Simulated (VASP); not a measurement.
# Sc3Al11 in VASP: further runs, part 2 of 2

VASP 6.6.1.

## Step 4: Single point, r2SCAN

The input, POSCAR:

```
Sc3Al11
1.0
    4.0855365684      0.0000000000      0.0000000000
    0.0000000000      4.0855365684      0.0000000000
    0.0000000000      0.0000000000     27.2566097052
Al Sc
11 3
Direct
    0.0000000000      0.5000000000      0.2751626149
    0.5000000000      0.0000000000      0.2751626149
    0.5000000000      0.5000000000      0.3501084099
    0.0000000000      0.5000000000      0.4250542050
    0.5000000000      0.0000000000      0.4250542050
    0.5000000000      0.5000000000      0.5000000000
    0.0000000000      0.5000000000      0.5749457950
    0.5000000000      0.0000000000      0.5749457950
    0.5000000000      0.5000000000      0.6498915901
    0.0000000000      0.5000000000      0.7248373851
    0.5000000000      0.0000000000      0.7248373851
    0.0000000000      0.0000000000      0.3501084099
    0.0000000000      0.0000000000      0.5000000000
    0.0000000000      0.0000000000      0.6498915901
```

The input, INCAR.step1:

```
PREC = Accurate ; ENCUT = 520
ISMEAR = 0 ; SIGMA = 0.1
LREAL = False ; LASPH = True
NELM = 100 ; NBANDS = 46
GGA = PE ; ALGO = Normal
EDIFF = 1E-4 ; LWAVE = True
LCHARG = False ; KPAR = 2
```

The input, INCAR.step2:

```
PREC = Accurate ; ENCUT = 520
EDIFF = 1E-6 ; ISMEAR = 0
SIGMA = 0.1 ; LREAL = False
LASPH = True ; NELM = 100
ALGO = Normal ; ISIF = 2
LWAVE = False ; LCHARG = False
METAGGA = R2SCAN ; LMIXTAU = True
NBANDS = 46 ; ISTART = 1
KPAR = 2
```

The input, KPOINTS:

```
Automatic mesh
0
Gamma
  9 9 1
```

Potentials or basis: VASP PAW PBE potentials, release 64 (Al, Sc_sv).

The run is started by

```
> cat potpaw_PBE.64/Al/POTCAR potpaw_PBE.64/Sc_sv/POTCAR > POTCAR
> cp INCAR.step1 INCAR
> mpirun -np 2 vasp_std > vasp.out
> cp INCAR.step2 INCAR
> mpirun -np 2 vasp_std > vasp.out
```

OUTCAR:

```text
PREC = Accurate
   ENCUT = 520
   EDIFF = 1E-6
   ISMEAR = 0
   LREAL = False
   LASPH = True
   NELM = 100
   ISIF = 2
   METAGGA = R2SCAN
   ISTART = 1

 ion  position               nearest neighbor table
   1  0.000  0.500  0.275-   3 2.89  12 2.89  12 2.89   3 2.89   2 2.89   2 2.89   2 2.89   2 2.89

   2  0.500  0.000  0.275-   3 2.89  12 2.89   3 2.89  12 2.89   1 2.89   1 2.89   1 2.89   1 2.89

   3  0.500  0.500  0.350-   1 2.89   2 2.89   2 2.89   1 2.89  12 2.89  12 2.89  12 2.89  12 2.89
                             5 2.89   4 2.89   5 2.89   4 2.89
[... 961 lines left out ...]
  energy-cutoff  :      520.00
  volume of cell :      454.96
      direct lattice vectors                 reciprocal lattice vectors
     4.085536568  0.000000000  0.000000000     0.244765891  0.000000000  0.000000000
     0.000000000  4.085536568  0.000000000     0.000000000  0.244765891  0.000000000
     0.000000000  0.000000000 27.256609705     0.000000000  0.000000000  0.036688349

 POSITION                                       TOTAL-FORCE (eV/Angst)
 -----------------------------------------------------------------------------------
      0.00000      2.04277      7.50000        -0.000000      0.000000     -0.141439
      2.04277      0.00000      7.50000        -0.000000      0.000000     -0.141439
      2.04277      2.04277      9.54277        -0.000000      0.000000     -0.109442
      0.00000      2.04277     11.58554         0.000000     -0.000000     -0.036107
      2.04277      0.00000     11.58554         0.000000      0.000000     -0.036107
      2.04277      2.04277     13.62830         0.000000      0.000000      0.000000
      0.00000      2.04277     15.67107        -0.000000     -0.000000      0.036107
      2.04277      0.00000     15.67107         0.000000     -0.000000      0.036107
      2.04277      2.04277     17.71384         0.000000      0.000000      0.109442
      0.00000      2.04277     19.75661         0.000000      0.000000      0.141439
      2.04277      0.00000     19.75661        -0.000000     -0.000000      0.141439
      0.00000      0.00000      9.54277        -0.000000     -0.000000      0.281208
      0.00000      0.00000     13.62830         0.000000      0.000000      0.000000
      0.00000      0.00000     17.71384         0.000000     -0.000000     -0.281208
 -----------------------------------------------------------------------------------
    total drift:                               -0.000000      0.000000     -0.000000

  FREE ENERGIE OF THE ION-ELECTRON SYSTEM (eV)
  ---------------------------------------------------
  free  energy   TOTEN  =      -111.2001473901 eV

  energy  without entropy=     -111.1763689264  energy(sigma->0) =     -111.18825816
```

OSZICAR.step1:

```text
N       E                     dE             d eps       ncg     rms          rms(c)
DAV:   1     0.726694730201E+03    0.72669E+03   -0.25710E+04  1572   0.116E+03
DAV:   2     0.154999819755E+01   -0.72514E+03   -0.70725E+03  1724   0.417E+02
DAV:   3    -0.640163669340E+02   -0.65566E+02   -0.61604E+02  2288   0.140E+02
DAV:   4    -0.674879922777E+02   -0.34716E+01   -0.33588E+01  2288   0.310E+01
DAV:   5    -0.675923112687E+02   -0.10432E+00   -0.10361E+00  2312   0.557E+00    0.159E+01
DAV:   6    -0.643290297722E+02    0.32633E+01   -0.21166E+01  2034   0.257E+01    0.584E+00
DAV:   7    -0.652765386803E+02   -0.94751E+00   -0.19602E+01  2146   0.222E+01    0.647E+00
DAV:   8    -0.629073196738E+02    0.23692E+01   -0.85586E+00  2208   0.202E+01    0.270E+00
DAV:   9    -0.629212702448E+02   -0.13951E-01   -0.14263E+00  2080   0.561E+00    0.163E+00
DAV:  10    -0.628859856072E+02    0.35285E-01   -0.16512E-01  2216   0.267E+00    0.536E-01
DAV:  11    -0.628804791953E+02    0.55064E-02   -0.21684E-02  2416   0.869E-01    0.259E-01
DAV:  12    -0.628772708660E+02    0.32083E-02   -0.97034E-03  2168   0.612E-01    0.119E-01
DAV:  13    -0.628772522585E+02    0.18608E-04   -0.17874E-03  2184   0.278E-01    0.836E-02
DAV:  14    -0.628769479203E+02    0.30434E-03   -0.15915E-03  1968   0.266E-01    0.468E-02
DAV:  15    -0.628767608665E+02    0.18705E-03   -0.56766E-04  1400   0.107E-01    0.230E-02
DAV:  16    -0.628768067192E+02   -0.45853E-04   -0.29611E-04  1544   0.104E-01
   1 F= -.62876807E+02 E0= -.62864317E+02  d E =-.249796E-01
```

Wall time 8.2 min (2 MPI ranks of Intel Xeon 6975P-C (Granite Rapids), shared host); peak memory 0.6 GiB.

Results:

| Item | Value |
| --- | --- |
| Free energy | -111.2001 eV |
| Largest force | 0.281 eV/Å |
| Band gap on the k mesh | zero (bands 33 and 34 overlap by 1.63 eV) |

Forces on the atoms (eV/Å):
```
Al   0.000  0.000 -0.141
Al   0.000  0.000 -0.141
Al   0.000  0.000 -0.109
Al   0.000  0.000 -0.036
Al   0.000  0.000 -0.036
Al   0.000  0.000  0.000
Al   0.000  0.000  0.036
Al   0.000  0.000  0.036
Al   0.000  0.000  0.109
Al   0.000  0.000  0.141
Al   0.000  0.000  0.141
Sc   0.000  0.000  0.281
Sc   0.000  0.000  0.000
Sc   0.000  0.000 -0.281
```

Caveat: there is no dipole correction, which matters where the two faces differ; the PAW data sets were made with another functional, which shifts forces and pressure a little.

## Step 5: Summary

| cell | dipole correction | gap on the mesh (eV) | largest force (eV/Å) |
| --- | --- | --- | --- |
| as given, atomic positions A | yes | none | 0.28 |
| as given, atomic positions B | yes | none | 0.01 |
| as given, atomic positions A | no | none | 0.28 |

Alike in all rows: task single point; level r2SCAN; potentials or basis VASP PAW PBE potentials, release 64 (Al, Sc_sv); no spin polarisation; k mesh 9 × 9 × 1; cutoff (eV) 520; smearing gaussian 0.1 eV.

Caveats: the PAW data sets were made with another functional, which shifts forces and pressure a little; there is no dipole correction, which matters where the two faces differ (at least some runs).

Absolute energies hang on the potentials; compare differences alone.
